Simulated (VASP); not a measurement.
Set up this calculation in VASP 6.6.1, as the native input.

```
Task                   : single point
Functional             : PBEsol
Potentials or basis    : VASP PAW PBE potentials, release 64 (Na_pv)
Cutoff                 : 520 eV
k mesh                 : 6 × 6 × 6
Occupations            : gaussian, width 0.1 eV
Spin                   : no spin polarisation
Dipole correction      : no
Further INCAR settings : ALGO = Normal; EDIFF = 1e-06; NBANDS = 38
```

The structure of Na lies in POSCAR:

```
Na
1.0
   -4.1719648948      4.1719648948      4.1719648948
    4.1719648948     -4.1719648948      4.1719648948
    4.1719648948      4.1719648948     -4.1719648948
Na
8
Direct
    0.5000000000      0.0000000000      0.4999511329
    0.4999511329      0.5000000000      0.0000000000
    0.0000000000      0.9999511329      0.5000000000
    0.9999511329      0.5000000000      0.0000000000
    0.0000000000      0.4999511329      0.5000000000
    0.5000000000      0.0000000000      0.9999511329
    0.5000488671      0.5000488671      0.5000488671
    0.0000488671      0.0000488671      0.0000488671
```

These files were run (other wordings do the same):

INCAR

```
ALGO = Normal
EDIFF = 1E-6
ENCUT = 520
GGA = PS
ISIF = 2
ISMEAR = 0
LASPH = True
LCHARG = False
LREAL = False
LWAVE = False
NBANDS = 38
NELM = 100
PREC = Accurate
SIGMA = 0.1
```

KPOINTS

```
k-points
0
Gamma
  6 6 6
```

Potentials or basis: VASP PAW PBE potentials, release 64 (Na_pv).

Command:

```sh
$ cat potpaw_PBE.64/Na_pv/POTCAR > POTCAR
$ mpirun -np 1 vasp_std > vasp.out
```

Results of the run:

```json
{"Pressure": "0.0 GPa", "Band gap on the k mesh": "zero (bands 28 and 29 overlap by 1.89 eV)"}
```

Caveat: the PAW data sets were made with another functional, which shifts forces and pressure a little.

Wall time 73 s on 1 thread of Intel(R) Xeon(R) 6975P-C (Granite Rapids), with other jobs on the host, peak memory 0.44 GiB.
